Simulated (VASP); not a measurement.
# ZrSe2 in VASP: notebook

The runs below take ZrSe2 through single point, with PBE+D3(BJ).

All numbers are computed with VASP 6.6.1; they aren't measurements. Logs are shortened: lines on timing, memory, paths and dates and some standing lists are left out, and cuts for length are marked.

## 1. The cell of the first run

The cell holds a slab with vacuum, 3 atoms: a = 3.838 Å, b = 3.838 Å, c = 21.276 Å, α = 90.00°, β = 90.00°, γ = 120.00°.

## 2. Single point, PBE+D3(BJ)

Contents of INCAR:

```
ALGO     = Normal         # electronic algorithm
DIPOL    = 0.5 0.5 0.286
EDIFF    = 1E-6           # SCF threshold, eV
ENCUT    = 400            # plane-wave cutoff, eV
GGA      = PE             # functional
GGA_COMPAT= F            
IDIPOL   = 3            
ISIF     = 2              # what is computed and relaxed
ISMEAR   = 0              # smearing method
IVDW     = 12             # dispersion correction
LASPH    = T              # aspherical terms in the spheres
LCHARG   = T              # write CHGCAR
LDIPOL   = T            
LELF     = T              # ELF
LREAL    = F              # projectors in reciprocal space
LVACPOTAV= T            
LVHAR    = T            
LWAVE    = F              # write WAVECAR
NBANDS   = 19             # bands
NELM     = 120            # most SCF steps
NELMDL   = -8           
PREC     = Accurate       # precision mode
SIGMA    = 0.1            # smearing width, eV
```

Contents of KPOINTS:

```
k-points
0
Gamma
  9 9 1
```

Contents of POSCAR:

```
ZrSe2
1.0
    3.8376428611      0.0000000000      0.0000000000
   -1.9188214306      3.3234962084      0.0000000000
    0.0000000000      0.0000000000     21.2756152758
Zr Se
1 2
Direct
    0.0000000000      0.0000000000      0.2864219365
    0.3333333333      0.6666666667      0.3613341261
    0.6666666667      0.3333333333      0.2115097468
```

Potentials or basis: VASP PAW PBE potentials, release 64 (Zr_sv, Se).

On the command line:

```sh
cat potpaw_PBE.64/Zr_sv/POTCAR potpaw_PBE.64/Se/POTCAR > POTCAR
mpirun -np 1 vasp_std > vasp.out
```

OUTCAR:

```text
EDIFF = 1E-6
   ENCUT = 400
   GGA = PE
   ISIF = 2
   ISMEAR = 0
   IVDW = 12
   LASPH = T
   LREAL = F
   NELM = 120
   NELMDL = -8
   PREC = Accurate
 IVDW          = 12

 ion  position               nearest neighbor table
   1  0.000  0.000  0.286-   2 2.73   2 2.73   2 2.73   3 2.73   3 2.73   3 2.73
   2  0.333  0.667  0.361-   1 2.73   1 2.73   1 2.73
   3  0.667  0.333  0.212-   1 2.73   1 2.73   1 2.73

  LATTYP: Found a hexagonal cell.
 ALAT       =     3.8376428611
 C/A-ratio  =     5.5439278864

  Lattice vectors:

 A1 = (   3.8376428611,   0.0000000000,   0.0000000000)
 A2 = (  -1.9188214306,   3.3234962084,   0.0000000000)
 A3 = (   0.0000000000,   0.0000000000,  21.2756152758)

Analysis of symmetry for initial positions (statically):
=====================================================================
 Subroutine PRICEL returns:
 Original cell was already a primitive cell.

 Routine SETGRP: Setting up the symmetry group for a
 hexagonal supercell.

 Subroutine GETGRP returns: Found 12 space group operations
 (whereof  6 operations were pure point group operations)
 out of a pool of 24 trial point group operations.

The static configuration has the point symmetry C_3v.
 The point group associated with its full space group is D_3d.

Analysis of symmetry for dynamics (positions and initial velocities):
=====================================================================
 Subroutine PRICEL returns:
 Original cell was already a primitive cell.

 Routine SETGRP: Setting up the symmetry group for a
 hexagonal supercell.

 Subroutine GETGRP returns: Found 12 space group operations
 (whereof  6 operations were pure point group operations)
 out of a pool of 24 trial point group operations.

The dynamic configuration has the point symmetry C_3v.
 The point group associated with its full space group is D_3d.

 Subroutine INISYM returns: Found 12 space group operations
 (whereof  6 operations are pure point group operations),
 and found     1 'primitive' translations

----------------------------------------------------------------------------------------

                                     Primitive cell

  volume of cell :     271.3575

  direct lattice vectors                    reciprocal lattice vectors
     3.837642861  0.000000000  0.000000000     0.260576619  0.150443981  0.000000000
    -1.918821431  3.323496208  0.000000000     0.000000000  0.300887962  0.000000000
     0.000000000  0.000000000 21.275615276     0.000000000  0.000000000  0.047002166

  length of vectors
     3.837642861  3.837642861 21.275615276     0.300887962  0.300887962  0.047002166

  position of ions in fractional coordinates (direct lattice)
     0.000000000  0.000000000  0.286421936
     0.333333333  0.666666667  0.361334126
     0.666666667  0.333333333  0.211509747

  ion indices of the primitive-cell ions
   primitive index   ion index
                 1           1
                 2           2
                 3           3

----------------------------------------------------------------------------------------

 KPOINTS: k-points

Automatic generation of k-mesh.
 Grid dimensions read from file:
 generate k-points for:    9    9    1

 Generating k-lattice:

  Cartesian coordinates                     Fractional coordinates (reciprocal lattice)
     0.028952958  0.016715998  0.000000000     0.111111111  0.000000000  0.000000000
     0.000000000  0.033431996  0.000000000     0.000000000  0.111111111  0.000000000
     0.000000000  0.000000000  0.047002166     0.000000000  0.000000000  1.000000000

  Length of vectors
     0.033431996  0.033431996  0.047002166

  Shift w.r.t. Gamma in fractional coordinates (k-lattice)
     0.000000000  0.000000000  0.000000000

 Subroutine IBZKPT returns following result:
 ===========================================

 Found     12 irreducible k-points:

 Following reciprocal coordinates:
            Coordinates               Weight
  0.000000  0.000000  0.000000      1.000000
  0.111111 -0.000000  0.000000      6.000000
  0.222222 -0.000000  0.000000      6.000000
  0.333333  0.000000  0.000000      6.000000
  0.444444 -0.000000  0.000000      6.000000
  0.111111  0.111111  0.000000      6.000000
  0.222222  0.111111  0.000000     12.000000
  0.333333  0.111111  0.000000     12.000000
  0.444444  0.111111  0.000000      6.000000
  0.222222  0.222222  0.000000      6.000000
  0.333333  0.222222  0.000000     12.000000
  0.333333  0.333333  0.000000      2.000000
   k-points           NKPTS =     12   k-points in BZ     NKDIM =     12   number of bands    NBANDS=     19
   number of dos      NEDOS =    301   number of ions     NIONS =      3
   total plane-waves  NPLWV = 109760
   dimension x,y,z NGX =    28 NGY =   28 NGZ =  140
   dimension x,y,z NGXF=    56 NGYF=   56 NGZF=  280
   ions per type =               1   2
   NGX,Y,Z   is equivalent  to a cutoff of  12.13, 12.13, 10.94 a.u.
   NGXF,Y,Z  is equivalent  to a cutoff of  24.26, 24.26, 21.88 a.u.
 SYSTEM =  unknown system
   PREC   = accura    normal or accurate (medium, high low for compatibility)
   ISTART =      0    job   : 0-new  1-cont  2-samecut
   ICHARG =      2    charge: 1-file 2-atom 10-const
   ISPIN  =      1    spin polarized calculation?
   LNONCOLLINEAR =      F non collinear calculations
   LSORBIT =      F    spin-orbit coupling
   LASPH  =      T    aspherical Exc in radial PAW
   ENCUT  =  400.0 eV  29.40 Ry    5.42 a.u.   6.26  6.26 34.70*2*pi/ulx,y,z
   NELM   =    120;   NELMIN=  2; NELMDL= -8     # of ELM steps
   EDIFF  = 0.1E-05   stopping-criterion for ELM
   LREAL  =      F    real-space projection
   EDIFFG = 0.1E-04   stopping-criterion for IOM
   NSW    =      0    number of steps for IOM
   IBRION =     -1    ionic relax: 0-MD 1-quasi-New 2-CG
   NFREE  =      0    steps in history (QN), initial steepest desc. (CG)
   ISIF   =      2    stress and relaxation
   ISYM   =      2    0-nonsym 1-usesym 2-fastsym
   POTIM  = 0.5000    time-step for ionic-motion
   TEBEG  =    0.0;   TEEND  =   0.0 temperature during run
   PSTRESS=    0.0 pullay stress
   NELECT =      24.0000    total number of electrons
   NUPDOWN=      -1.0000    fix difference up-down
   EMIN   =  10.00;   EMAX   =-10.00  energy-range for DOS
   EFERMI =   0.00;   METHOD = LEGACY
   ISMEAR =     0;   SIGMA  =   0.10  broadening in eV -4-tet -1-fermi 0-gaus
   EFERMI_NEDOS =   21; number of points for ismear=-14 and -15
   IALGO  =     38    algorithm
   IMIX   =      4    mixing-type and parameters
     AMIX     =   0.40;   BMIX     =  1.00
     AMIX_MAG =   1.60;   BMIX_MAG =  1.00
  volume/ion in A,a.u.               =      90.45       610.40
  Fermi-wavevector in a.u.,A,eV,Ry     =   0.729398  1.378363  7.238593  0.532022
  Thomas-Fermi vector in A             =   1.821110
   LORBIT       =      0    0 simple, 1 ext, 2 COOP (PROOUT), +10 PAW based schemes
   GGA     = PE    functional components
   LHFCALC =     F    Hartree Fock is set to
   AEXX    =    0.0000 exact exchange contribution
   IVDW    =    12    specifies the selected vdW correction
   LEPSILON=     F    determine dielectric tensor
   LRPA    =     F    only Hartree local field effects (RPA)
 non-spin polarized calculation
 Gauss-broadening in eV      SIGMA  =   0.10
  energy-cutoff  :      400.00
  volume of cell :      271.36
 maximum number of plane-waves:      4945
 NGX is ok and might be reduce to    28
   NGX = 13   NGY = 13   NGZ = 69

 dipolmoment           0.000000      0.000000      0.000000 electrons x Angstroem

 number of electron      24.0000000 magnetization

 dipolmoment           0.000000      0.000000     -0.000001 electrons x Angstroem

 Free energy of the ion-electron system (eV)
  ---------------------------------------------------
  ext. energy  EPLUGINS =         0.00000000
  ---------------------------------------------------
  free energy    TOTEN  =       -19.57978259 eV

  energy without entropy =      -19.57978101  energy(sigma->0) =      -19.57978180

 E-fermi :  -2.6036     XC(G=0):  -3.2020

 val. band max:       -2.8775421656   @ k =   0.0000   0.0000   0.0000
 cond. band min:      -2.3112083798   @ k =   0.4444  -0.0000   0.0000
 fundamental gap:      0.5663337858
 Fermi energy:        -2.6035578615

 k-point     1 :       0.0000    0.0000    0.0000
  band No.  band energies     occupation
      1     -52.4063      2.00000
      2     -30.4186      2.00000
      3     -30.3254      2.00000
      4     -30.3254      2.00000
      5     -15.6372      2.00000
      6     -14.8166      2.00000
[... 11 lines left out ...]
     18       1.5857      0.00000
     19       2.4741      0.00000

 k-point     2 :       0.1111   -0.0000    0.0000
  band No.  band energies     occupation
      1     -52.4051      2.00000
      2     -30.4145      2.00000
      3     -30.3437      2.00000
      4     -30.3294      2.00000
      5     -15.5388      2.00000
      6     -14.8119      2.00000
[... 11 lines left out ...]
     18       2.0320      0.00000
     19       2.6943      0.00000

 k-point     3 :       0.2222   -0.0000    0.0000
  band No.  band energies     occupation
      1     -52.4022      2.00000
      2     -30.4044      2.00000
      3     -30.3891      2.00000
      4     -30.3395      2.00000
      5     -15.2813      2.00000
      6     -14.7959      2.00000
[... 11 lines left out ...]
     18       2.8284      0.00000
     19       3.2138      0.00000

 k-point     4 :       0.3333    0.0000    0.0000
  band No.  band energies     occupation
      1     -52.3989      2.00000
      2     -30.4418      2.00000
      3     -30.3913      2.00000
      4     -30.3509      2.00000
      5     -14.9979      2.00000
      6     -14.7411      2.00000
[... 143 lines left out ...]
     18       4.0349      0.00000
     19       4.0952      0.00000

 k-point    11 :       0.3333    0.2222    0.0000
  band No.  band energies     occupation
      1     -52.3958      2.00000
      2     -30.4548      2.00000
      3     -30.3969      2.00000
      4     -30.3802      2.00000
      5     -14.7520      2.00000
      6     -14.6454      2.00000
[... 11 lines left out ...]
     18       4.0242      0.00000
     19       4.2123      0.00000

 k-point    12 :       0.3333    0.3333    0.0000
  band No.  band energies     occupation
      1     -52.3952      2.00000
      2     -30.4312      2.00000
      3     -30.4312      2.00000
      4     -30.3785      2.00000
      5     -14.6666      2.00000
      6     -14.6666      2.00000
[... 11 lines left out ...]
     18       4.3637      0.00000
     19       4.8926      0.00000

------------------------ aborting loop because EDIFF is reached ----------------------------------------

 Edisp (eV)   -0.78231

 E8    (eV) :    -0.3752

  FORCE on cell =-STRESS in cart. coord.  units (eV):
  Direction    XX          YY          ZZ          XY          YZ          ZX
  --------------------------------------------------------------------------------------
  -------------------------------------------------------------------------------------
  Total      -1.88126    -1.88126    -1.12413     0.00000     0.00000     0.00000
  in kB     -11.10754   -11.10754    -6.63718     0.00000     0.00000     0.00000
  external pressure =       -9.62 kB  Pullay stress =        0.00 kB

 VOLUME and BASIS-vectors are now :
 -----------------------------------------------------------------------------
  energy-cutoff  :      400.00
  volume of cell :      271.36
      direct lattice vectors                 reciprocal lattice vectors
     3.837642861  0.000000000  0.000000000     0.260576619  0.150443981  0.000000000
    -1.918821431  3.323496208  0.000000000     0.000000000  0.300887962  0.000000000
     0.000000000  0.000000000 21.275615276     0.000000000  0.000000000  0.047002166

 POSITION                                       TOTAL-FORCE (eV/Angst)
 -----------------------------------------------------------------------------------
      0.00000      0.00000      6.09380        -0.000000     -0.000000     -0.000000
     -0.00000      2.21566      7.68761        -0.000000      0.000000     -0.338210
      1.91882      1.10783      4.50000         0.000000     -0.000000      0.338210
 -----------------------------------------------------------------------------------
    total drift:                                0.000000      0.000000     -0.000012

  FREE ENERGIE OF THE ION-ELECTRON SYSTEM (eV)
  ---------------------------------------------------
  free  energy   TOTEN  =       -20.3620964243 eV

  energy  without entropy=      -20.3620948475  energy(sigma->0) =      -20.36209564

 vacuum level on the upper side and lower side of the slab         2.808         2.808
```

Run time: 96 s. Hardware: 1 thread of Intel Xeon 8259CL, shared host; peak memory 0.33 GiB.

What came out:

```
Free energy                : -20.3621 eV
Largest force              : 0.338 eV/Å
Band gap on the k mesh     : 0.57 eV (least direct gap 1.14 eV)
Dispersion energy per atom : -0.261 eV
```

Forces on the atoms (eV/Å):
```
Zr   0.000  0.000  0.000
Se   0.000  0.000 -0.338
Se   0.000  0.000  0.338
```

Caveat: semilocal functionals underestimate gaps, and a narrow one can read as zero.

## 3. Single point, PBE+D3(BJ)

Contents of INCAR:

```
SYSTEM = ZrSe2
PREC = Accurate
ENCUT = 400
EDIFF = 1E-6
ISMEAR = 0
SIGMA = 0.1
LREAL = .FALSE.
LASPH = .TRUE.
NELM = 120
ALGO = Normal
ISIF = 2
LWAVE = .FALSE.
LCHARG = .TRUE.
LDIPOL = .TRUE.
IDIPOL = 3
DIPOL = 0.5 0.5 0.286
GGA = PE
IVDW = 12
LELF = .TRUE.
LVHAR = .TRUE.
LVACPOTAV = .TRUE.
NBANDS = 19
GGA_COMPAT = .FALSE.
NELMDL = -8
```

Contents of KPOINTS:

```
regular mesh
0
G
  9 9 1
  0 0 0
```

Contents of POSCAR:

```
ZrSe2
1.0
    3.8376427291      0.0000000000      0.0000000000
   -1.9188213645      3.3234960940      0.0000000000
    0.0000000000      0.0000000000     21.2756153435
Zr Se
1 2
Direct
    0.0000000000      0.0000000000      0.2864219367
    0.3333333333      0.6666666667      0.3613341272
    0.6666666667      0.3333333333      0.2115097461
```

Potentials or basis: VASP PAW PBE potentials, release 64 (Zr_sv, Se).

On the command line:

```sh
cat potpaw_PBE.64/Zr_sv/POTCAR potpaw_PBE.64/Se/POTCAR > POTCAR
mpirun -np 1 vasp_std > vasp.out
```

OUTCAR:

```text
SYSTEM = ZrSe2
   PREC = Accurate
   ENCUT = 400
   EDIFF = 1E-6
   ISMEAR = 0
   LREAL = .FALSE.
   LASPH = .TRUE.
   NELM = 120
   ISIF = 2
   GGA = PE
   IVDW = 12
   NELMDL = -8
 IVDW          = 12

 ion  position               nearest neighbor table
   1  0.000  0.000  0.286-   2 2.73   2 2.73   2 2.73   3 2.73   3 2.73   3 2.73
   2  0.333  0.667  0.361-   1 2.73   1 2.73   1 2.73
   3  0.667  0.333  0.212-   1 2.73   1 2.73   1 2.73

  LATTYP: Found a hexagonal cell.
 ALAT       =     3.8376427291
 C/A-ratio  =     5.5439280948

[... 453 lines left out ...]
  FORCE on cell =-STRESS in cart. coord.  units (eV):
  Direction    XX          YY          ZZ          XY          YZ          ZX
  --------------------------------------------------------------------------------------
  -------------------------------------------------------------------------------------
  Total      -1.88126    -1.88126    -1.12413    -0.00000    -0.00000     0.00000
  in kB     -11.10752   -11.10752    -6.63718    -0.00000    -0.00000     0.00000
  external pressure =       -9.62 kB  Pullay stress =        0.00 kB

 VOLUME and BASIS-vectors are now :
 -----------------------------------------------------------------------------
  energy-cutoff  :      400.00
  volume of cell :      271.36
      direct lattice vectors                 reciprocal lattice vectors
     3.837642729  0.000000000  0.000000000     0.260576628  0.150443986  0.000000000
    -1.918821365  3.323496094  0.000000000     0.000000000  0.300887972  0.000000000
     0.000000000  0.000000000 21.275615344     0.000000000  0.000000000  0.047002166

 POSITION                                       TOTAL-FORCE (eV/Angst)
 -----------------------------------------------------------------------------------
      0.00000      0.00000      6.09380         0.000000      0.000000     -0.000000
     -0.00000      2.21566      7.68761        -0.000000     -0.000000     -0.338210
      1.91882      1.10783      4.50000         0.000000     -0.000000      0.338210
 -----------------------------------------------------------------------------------
    total drift:                                0.000000      0.000000     -0.000012

  FREE ENERGIE OF THE ION-ELECTRON SYSTEM (eV)
  ---------------------------------------------------
  free  energy   TOTEN  =       -20.3620965374 eV

  energy  without entropy=      -20.3620949606  energy(sigma->0) =      -20.36209575

 vacuum level on the upper side and lower side of the slab         2.808         2.808
```

OSZICAR:

```text
N       E                     dE             d eps       ncg     rms          rms(c)
DAV:   1     0.124642337481E+03    0.12464E+03   -0.94611E+03   592   0.780E+02
DAV:   2    -0.653390778946E+01   -0.13118E+03   -0.12908E+03   599   0.190E+02
DAV:   3    -0.211114156420E+02   -0.14578E+02   -0.14537E+02   807   0.523E+01
[... 17 lines left out ...]
DAV:  21    -0.195797747997E+02   -0.51452E-05   -0.37334E-07   494   0.161E-03    0.420E-04
DAV:  22    -0.195797786772E+02   -0.38775E-05   -0.17689E-07   454   0.111E-03    0.545E-04
DAV:  23    -0.195797802881E+02   -0.16109E-05   -0.28823E-08   406   0.524E-04    0.236E-04
DAV:  24    -0.195797823125E+02   -0.20244E-05   -0.54010E-08   437   0.556E-04    0.269E-04
DAV:  25    -0.195797826463E+02   -0.33379E-06   -0.50599E-09   365   0.242E-04
   1 F= -.20362097E+02 E0= -.20362096E+02  d E =-.157677E-05
```

stdout:

```text
POSCAR found type information on POSCAR ZrSe
 POSCAR found :  2 types and       3 ions
 scaLAPACK will be used
 LDA part: xc-table for (Slater+PW92), standard interpolation
 POSCAR, INCAR and KPOINTS ok, starting setup
 FFT: planning ... GRIDC
 FFT: planning ... GRID_SOFT
 FFT: planning ... GRID
 WAVECAR not read
 entering main loop
 -----------------------------------------------------------------------------
|                                                                             |
|           W    W    AA    RRRRR   N    N  II  N    N   GGGG   !!!           |
|           W    W   A  A   R    R  NN   N  II  NN   N  G    G  !!!           |
|           W    W  A    A  R    R  N N  N  II  N N  N  G       !!!           |
|           W WW W  AAAAAA  RRRRR   N  N N  II  N  N N  G  GGG   !            |
|           WW  WW  A    A  R   R   N   NN  II  N   NN  G    G                |
|           W    W  A    A  R    R  N    N  II  N    N   GGGG   !!!           |
|                                                                             |
|     Did not find any points to average over, which means that no vacuum     |
|     field-free region was found. Please increase the size of  your cell     |
|     in the dimension of the dipole correction to obtain accurate            |
|     workfunction values.                                                    |
|                                                                             |
 -----------------------------------------------------------------------------
```

It took 96 s on 1 thread of Intel Xeon 8481C, shared host; peak memory 0.34 GiB.

Results:

- Free energy: -20.3621 eV
- Largest force: 0.338 eV/Å
- Band gap on the k mesh: 0.57 eV (least direct gap 1.14 eV)
- Dispersion energy per atom: -0.261 eV

Forces in eV/Å, atoms in the order of the input:
```
Zr   0.000  0.000  0.000
Se   0.000  0.000 -0.338
Se   0.000  0.000  0.338
```

Levels at points of the mesh, in eV from the valence-band top:
```csv
k point,band 9,band 10,band 11,band 12,band 13,band 14,band 15,band 16
"(0.00, 0.00, 0.00)",-2.40,-1.03,0.00,0.00,1.14,1.14,1.71,4.38
```

Caveat: semilocal functionals underestimate gaps, and a narrow one can read as zero.
